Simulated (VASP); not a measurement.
Here is a VASP 6.6.1 calculation.

Contents of INCAR:

```
  PREC = Accurate
  ENCUT = 520
  EDIFF = 1E-6
  ISMEAR = 0
  SIGMA = 0.05
  LREAL = False
  LASPH = True
  NELM = 150
  ALGO = Normal
  ISIF = 2
  LWAVE = False
  LCHARG = False
  ISPIN = 2
  MAGMOM = 4.5 4.5 4.5 4.5 0 0 0 0
  LORBIT = 11
  LMAXMIX = 4
  LDAU = True
  LDAUTYPE = 2
  LDAUL = 2 -1
  LDAUU = 3.9 0
  LDAUJ = 0 0
  LDAUPRINT = 1
  GGA = PE
  NBANDS = 48
```

KPOINTS

```
Automatic mesh
0
Gamma
  5 5 5
```

POSCAR

```
MnSi
1.0
    4.5580000000      0.0000000000      0.0000000000
    0.0000000000      4.5580000000      0.0000000000
    0.0000000000      0.0000000000      4.5580000000
Mn Si
4 4
Direct
    0.1380000000      0.1380000000      0.1380000000
    0.3620000000      0.8620000000      0.6380000000
    0.6380000000      0.3620000000      0.8620000000
    0.8620000000      0.6380000000      0.3620000000
    0.8450000000      0.8450000000      0.8450000000
    0.6550000000      0.1550000000      0.3450000000
    0.3450000000      0.6550000000      0.1550000000
    0.1550000000      0.3450000000      0.6550000000
```

Potentials or basis: VASP PAW PBE potentials, release 64 (Mn_pv, Si).

Run with:

```bash
$ cat potpaw_PBE.64/Mn_pv/POTCAR potpaw_PBE.64/Si/POTCAR > POTCAR
$ mpirun -np 1 vasp_std > vasp.out
```

Estimate the pressure.

19.0 GPa.

What does it give for the net moment?

10.23 μB per cell.

What does it give for the site moments?

Mn +2.96; Si -0.20 μB.

Forces in eV/Å, atoms in the order of the input:
```
Mn   0.325  0.325  0.325
Mn  -0.325 -0.325  0.325
Mn   0.325 -0.325 -0.325
Mn  -0.325  0.325 -0.325
Si   0.013  0.013  0.013
Si  -0.013 -0.013  0.013
Si   0.013 -0.013 -0.013
Si  -0.013  0.013 -0.013
```

Caveat: the cell stands under pressure; the U is typed as a test and isn't derived for this compound. The state reached can hang on the start; a lower one may exist.

Cost: a run of the PBE+U single point behind this (8 atoms in its input) took 79 s on one MPI rank of Intel Xeon 8481C. The host was shared with other jobs.
